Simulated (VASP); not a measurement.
# Zn (P6_3/mmc) in VASP: further runs

The runs below take Zn through single point, relaxation of cell and atoms, with LDA.

All numbers are computed with VASP 6.6.1; they aren't measurements. Logs are shortened: lines on timing, memory, paths and dates and some standing lists are left out, and cuts for length are marked.

### 1 The cell of the first run

The structure is hexagonal, space group P6_3/mmc (No. 194). The conventional cell has a = 2.623 Å, b = 2.623 Å, c = 4.484 Å, α = 90.00°, β = 90.00°, γ = 120.00°. Within 3.5 Å of Zn (site symmetry -6m2) lie 12 Zn at 2.62 to 2.71 Å.

### 2 Single point, LDA

File INCAR:

```
ALGO = Normal
EDIFF = 1E-6
ENCUT = 520
GGA = CA
ISIF = 2
ISMEAR = -1
LASPH = True
LCHARG = False
LREAL = False
LWAVE = False
NBANDS = 19
NELM = 60
PREC = Accurate
SIGMA = 0.02
```

File KPOINTS:

```
k-points
0
Gamma
  11 11 5
```

File POSCAR:

```
Zn
1.0
    2.6226362228      0.0000000000      0.0000000000
   -1.3113181114      2.2712695939      0.0000000000
    0.0000000000      0.0000000000      4.4839982058
Zn
2
Direct
    0.3333333333      0.6666666667      0.2500000000
    0.6666666667      0.3333333333      0.7500000000
```

Potentials or basis: VASP PAW LDA potentials, release 64 (Zn).

The run is started by

```bash
> cat potpaw_LDA.64/Zn/POTCAR > POTCAR
> mpirun -np 1 vasp_std > vasp.out
```

OUTCAR:

```text
EDIFF = 1E-6
   ENCUT = 520
   GGA = CA
   ISIF = 2
   ISMEAR = -1
   LASPH = True
   LREAL = False
   NELM = 60
   PREC = Accurate

 ion  position               nearest neighbor table
   1  0.333  0.667  0.250-   2 2.71   2 2.71   2 2.71   2 2.71   2 2.71   2 2.71
   2  0.667  0.333  0.750-   1 2.71   1 2.71   1 2.71   1 2.71   1 2.71   1 2.71

  LATTYP: Found a hexagonal cell.
 ALAT       =     2.6226362228
 C/A-ratio  =     1.7097293810

  Lattice vectors:

 A1 = (   2.6226362228,   0.0000000000,   0.0000000000)
 A2 = (  -1.3113181114,   2.2712695939,   0.0000000000)
 A3 = (   0.0000000000,   0.0000000000,   4.4839982058)

Analysis of symmetry for initial positions (statically):
=====================================================================
 Subroutine PRICEL returns:
 Original cell was already a primitive cell.

 Routine SETGRP: Setting up the symmetry group for a
 hexagonal supercell.

 Subroutine GETGRP returns: Found 24 space group operations
 (whereof 12 operations were pure point group operations)
 out of a pool of 24 trial point group operations.

The static configuration has the point symmetry D_3d.
 The point group associated with its full space group is D_6h.

Analysis of symmetry for dynamics (positions and initial velocities):
=====================================================================
 Subroutine PRICEL returns:
 Original cell was already a primitive cell.

 Routine SETGRP: Setting up the symmetry group for a
 hexagonal supercell.

 Subroutine GETGRP returns: Found 24 space group operations
 (whereof 12 operations were pure point group operations)
 out of a pool of 24 trial point group operations.

The dynamic configuration has the point symmetry D_3d.
 The point group associated with its full space group is D_6h.

 Subroutine INISYM returns: Found 24 space group operations
 (whereof 12 operations are pure point group operations),
 and found     1 'primitive' translations

----------------------------------------------------------------------------------------

                                     Primitive cell

  volume of cell :      26.7099

  direct lattice vectors                    reciprocal lattice vectors
     2.622636223  0.000000000  0.000000000     0.381295733  0.220141194  0.000000000
    -1.311318111  2.271269594  0.000000000     0.000000000  0.440282388  0.000000000
     0.000000000  0.000000000  4.483998206     0.000000000  0.000000000  0.223015254

  length of vectors
     2.622636223  2.622636223  4.483998206     0.440282388  0.440282388  0.223015254

  position of ions in fractional coordinates (direct lattice)
     0.333333333  0.666666667  0.250000000
     0.666666667  0.333333333  0.750000000

  ion indices of the primitive-cell ions
   primitive index   ion index
                 1           1
                 2           2

----------------------------------------------------------------------------------------

 KPOINTS: k-points

Automatic generation of k-mesh.
 Grid dimensions read from file:
 generate k-points for:   11   11    5

 Generating k-lattice:

  Cartesian coordinates                     Fractional coordinates (reciprocal lattice)
     0.034663248  0.020012836  0.000000000     0.090909091 -0.000000000  0.000000000
     0.000000000  0.040025672  0.000000000     0.000000000  0.090909091  0.000000000
     0.000000000  0.000000000  0.044603051     0.000000000  0.000000000  0.200000000

  Length of vectors
     0.040025672  0.040025672  0.044603051

  Shift w.r.t. Gamma in fractional coordinates (k-lattice)
     0.000000000  0.000000000  0.000000000

 Subroutine IBZKPT returns following result:
 ===========================================

 Found     48 irreducible k-points:

 Following reciprocal coordinates:
            Coordinates               Weight
  0.000000  0.000000  0.000000      1.000000
  0.090909  0.000000  0.000000      6.000000
  0.181818  0.000000  0.000000      6.000000
  0.272727  0.000000  0.000000      6.000000
  0.363636  0.000000  0.000000      6.000000
  0.454545  0.000000  0.000000      6.000000
[... 16 lines left out ...]
  0.090909  0.090909  0.200000     12.000000
  0.181818  0.090909  0.200000     24.000000
 [... further k-points ...]
   k-points           NKPTS =     48   k-points in BZ     NKDIM =     48   number of bands    NBANDS=     19
   number of dos      NEDOS =    301   number of ions     NIONS =      2
   total plane-waves  NPLWV =  14400
   dimension x,y,z NGX =    20 NGY =   20 NGZ =   36
   dimension x,y,z NGXF=    40 NGYF=   40 NGZF=   72
   ions per type =               2
   NGX,Y,Z   is equivalent  to a cutoff of  12.68, 12.68, 13.35 a.u.
   NGXF,Y,Z  is equivalent  to a cutoff of  25.36, 25.36, 26.69 a.u.
 SYSTEM =  unknown system
   PREC   = accura    normal or accurate (medium, high low for compatibility)
   ISTART =      0    job   : 0-new  1-cont  2-samecut
   ICHARG =      2    charge: 1-file 2-atom 10-const
   ISPIN  =      1    spin polarized calculation?
   LNONCOLLINEAR =      F non collinear calculations
   LSORBIT =      F    spin-orbit coupling
   LASPH  =      T    aspherical Exc in radial PAW
   ENCUT  =  520.0 eV  38.22 Ry    6.18 a.u.   4.88  4.88  8.34*2*pi/ulx,y,z
   NELM   =     60;   NELMIN=  2; NELMDL= -5     # of ELM steps
   EDIFF  = 0.1E-05   stopping-criterion for ELM
   LREAL  =      F    real-space projection
   EDIFFG = 0.1E-04   stopping-criterion for IOM
   NSW    =      0    number of steps for IOM
   IBRION =     -1    ionic relax: 0-MD 1-quasi-New 2-CG
   NFREE  =      0    steps in history (QN), initial steepest desc. (CG)
   ISIF   =      2    stress and relaxation
   ISYM   =      2    0-nonsym 1-usesym 2-fastsym
   POTIM  = 0.5000    time-step for ionic-motion
   TEBEG  =    0.0;   TEEND  =   0.0 temperature during run
   PSTRESS=    0.0 pullay stress
   NELECT =      24.0000    total number of electrons
   NUPDOWN=      -1.0000    fix difference up-down
   EMIN   =  10.00;   EMAX   =-10.00  energy-range for DOS
   EFERMI =   0.00;   METHOD = LEGACY
   ISMEAR =    -1;   SIGMA  =   0.02  broadening in eV -4-tet -1-fermi 0-gaus
   EFERMI_NEDOS =   21; number of points for ismear=-14 and -15
   IALGO  =     38    algorithm
   IMIX   =      4    mixing-type and parameters
     AMIX     =   0.40;   BMIX     =  1.00
     AMIX_MAG =   1.60;   BMIX_MAG =  1.00
  volume/ion in A,a.u.               =      13.35        90.12
  Fermi-wavevector in a.u.,A,eV,Ry     =   1.579748  2.985291 33.954757  2.495604
  Thomas-Fermi vector in A             =   2.680080
   LORBIT       =      0    0 simple, 1 ext, 2 COOP (PROOUT), +10 PAW based schemes
   GGA     = CA    functional components
   LHFCALC =     F    Hartree Fock is set to
   AEXX    =    0.0000 exact exchange contribution
   IVDW    =     0    specifies the selected vdW correction
   LEPSILON=     F    determine dielectric tensor
   LRPA    =     F    only Hartree local field effects (RPA)
 non-spin polarized calculation
  energy-cutoff  :      520.00
  volume of cell :       26.71
 maximum number of plane-waves:       736
 NGX is ok and might be reduce to    20

 number of electron      24.0000036 magnetization

 Free energy of the ion-electron system (eV)
  ---------------------------------------------------
  ext. energy  EPLUGINS =         0.00000000
  ---------------------------------------------------
  free energy    TOTEN  =        -3.76616137 eV

  energy without entropy =       -3.76549401  energy(sigma->0) =       -3.76582769

 E-fermi :   4.0845     XC(G=0): -12.6064

 val. band max:        4.0361459759   @ k =   0.1818   0.1818   0.0000
 cond. band min:       4.0878897789   @ k =   0.2727   0.0909   0.0000
 fundamental gap:      0.0517438030
 Fermi energy:         4.0844766791

 k-point     1 :       0.0000    0.0000    0.0000
  band No.  band energies     occupation
      1      -7.5974      2.00000
      2      -5.2731      2.00000
      3      -4.3610      2.00000
      4      -4.2115      2.00000
      5      -4.2115      2.00000
      6      -4.1180      2.00000
[... 11 lines left out ...]
     18      23.0585      0.00000
     19      23.0585      0.00000

 k-point     2 :       0.0909    0.0000    0.0000
  band No.  band energies     occupation
      1      -7.3472      2.00000
      2      -5.1725      2.00000
      3      -4.3694      2.00000
      4      -4.2056      2.00000
      5      -4.1478      2.00000
      6      -4.1401      2.00000
[... 11 lines left out ...]
     18      24.3803      0.00000
     19      24.8752      0.00000

 k-point     3 :       0.1818    0.0000    0.0000
  band No.  band energies     occupation
      1      -6.6276      2.00000
      2      -4.9534      2.00000
      3      -4.4098      2.00000
      4      -4.2325      2.00000
      5      -4.1684      2.00000
      6      -4.0564      2.00000
[... 11 lines left out ...]
     18      20.7355      0.00000
     19      23.2156      0.00000

 k-point     4 :       0.2727    0.0000    0.0000
  band No.  band energies     occupation
      1      -5.6380      2.00000
      2      -4.8813      2.00000
      3      -4.4951      2.00000
      4      -4.2908      2.00000
      5      -4.2400      2.00000
      6      -4.0601      2.00000
[... 11 lines left out ...]
     18      19.2402      0.00000
     19      22.5925      0.00000

 k-point     5 :       0.3636    0.0000    0.0000
  band No.  band energies     occupation
      1      -5.0995      2.00000
      2      -4.9651      2.00000
      3      -4.7392      2.00000
      4      -4.1371      2.00000
      5      -4.1348      2.00000
      6      -4.0902      2.00000
[... 11 lines left out ...]
     18      18.6393      0.00000
     19      21.3125      0.00000

 k-point     6 :       0.4545    0.0000    0.0000
  band No.  band energies     occupation
      1      -5.0828      2.00000
      2      -4.9892      2.00000
      3      -4.8636      2.00000
      4      -4.1773      2.00000
      5      -4.1472      2.00000
      6      -4.0521      2.00000
[... 11 lines left out ...]
     18      18.3477      0.00000
     19      20.6422      0.00000

 k-point     7 :       0.0909    0.0909    0.0000
  band No.  band energies     occupation
      1      -6.8601      2.00000
      2      -5.0039      2.00000
      3      -4.4158      2.00000
      4      -4.1869      2.00000
      5      -4.1624      2.00000
      6      -4.0550      2.00000
[... 11 lines left out ...]
     18      22.7639      0.00000
     19      22.8300      0.00000

 k-point     8 :       0.1818    0.0909    0.0000
  band No.  band energies     occupation
      1      -5.9720      2.00000
      2      -4.8174      2.00000
      3      -4.4613      2.00000
      4      -4.3607      2.00000
      5      -4.2371      2.00000
      6      -4.0972      2.00000
[... 256 lines left out ...]
 k-point    20 :       0.2727    0.0000    0.2000
  band No.  band energies     occupation
      1      -5.4742      2.00000
      2      -4.8412      2.00000
      3      -4.5077      2.00000
      4      -4.3931      2.00000
      5      -4.2310      2.00000
      6      -4.0249      2.00000
[... 11 lines left out ...]
     18      19.3822      0.00000
     19      20.8556      0.00000

 k-point    21 :       0.3636    0.0000    0.2000
  band No.  band energies     occupation
      1      -5.1380      2.00000
      2      -4.9489      2.00000
      3      -4.6311      2.00000
      4      -4.4421      2.00000
      5      -4.0784      2.00000
      6      -4.0408      2.00000
[... 11 lines left out ...]
     18      18.7747      0.00000
     19      19.6915      0.00000

 k-point    22 :       0.4545    0.0000    0.2000
  band No.  band energies     occupation
      1      -5.1334      2.00000
      2      -5.0434      2.00000
      3      -4.6969      2.00000
      4      -4.4560      2.00000
      5      -4.1135      2.00000
      6      -3.9529      2.00000
[... 11 lines left out ...]
     18      18.4994      0.00000
     19      19.0810      0.00000

 k-point    23 :       0.0909    0.0909    0.2000
  band No.  band energies     occupation
      1      -6.5717      2.00000
      2      -4.9822      2.00000
      3      -4.3969      2.00000
      4      -4.2702      2.00000
      5      -4.2634      2.00000
      6      -4.0675      2.00000
[... 11 lines left out ...]
     18      20.5452      0.00000
     19      23.1114      0.00000

 k-point    24 :       0.1818    0.0909    0.2000
  band No.  band energies     occupation
      1      -5.7397      2.00000
      2      -4.7704      2.00000
      3      -4.4746      2.00000
      4      -4.3886      2.00000
      5      -4.3048      2.00000
      6      -4.1033      2.00000
[... 11 lines left out ...]
     18      19.1463      0.00000
     19      22.3300      0.00000

 [... further k-points ...]
[... 5 lines left out ...]
  --------------------------------------------------------------------------------------
  -------------------------------------------------------------------------------------
  Total        0.1283292      0.1283292      0.0959224      0.0000000     -0.0000000      0.0000000
  in kB        7.6977543      7.6977543      5.7538492      0.0000000     -0.0000000      0.0000000
  external PRESSURE =       7.0497860 kB  Pullay stress =       0.0000000 kB

 VOLUME and BASIS-vectors are now :
 -----------------------------------------------------------------------------
  energy-cutoff  :      520.00
  volume of cell :       26.71
      direct lattice vectors                 reciprocal lattice vectors
     2.622636223  0.000000000  0.000000000     0.381295733  0.220141194  0.000000000
    -1.311318111  2.271269594  0.000000000     0.000000000  0.440282388  0.000000000
     0.000000000  0.000000000  4.483998206     0.000000000  0.000000000  0.223015254

 POSITION                                       TOTAL-FORCE (eV/Angst)
 -----------------------------------------------------------------------------------
     -0.00000      1.51418      1.12100        -0.000000      0.000000      0.000000
      1.31132      0.75709      3.36300         0.000000     -0.000000      0.000000
 -----------------------------------------------------------------------------------
    total drift:                               -0.000000      0.000000      0.000000

  FREE ENERGIE OF THE ION-ELECTRON SYSTEM (eV)
  ---------------------------------------------------
  free  energy   TOTEN  =        -3.7661613687 eV

  energy  without entropy=       -3.7654940141  energy(sigma->0) =       -3.76582769
```

Wall time 32 s (1 thread of Oxide Virtual Turin-like, shared host); peak memory 0.1 GiB.

What came out:

```yaml
Free_energy: -3.7662 eV
Pressure: 0.7 GPa
Band_gap_on_the_k_mesh: zero (bands 12 and 13 overlap by 3.24 eV)
```

Stress tensor (GPa, compression positive):
```
0.77 0.00 0.00
0.00 0.77 0.00
0.00 0.00 0.58
```

(Continued in part 2 of 2.)

The gap in the log of VASP goes by the Fermi energy; the results here count the filled bands.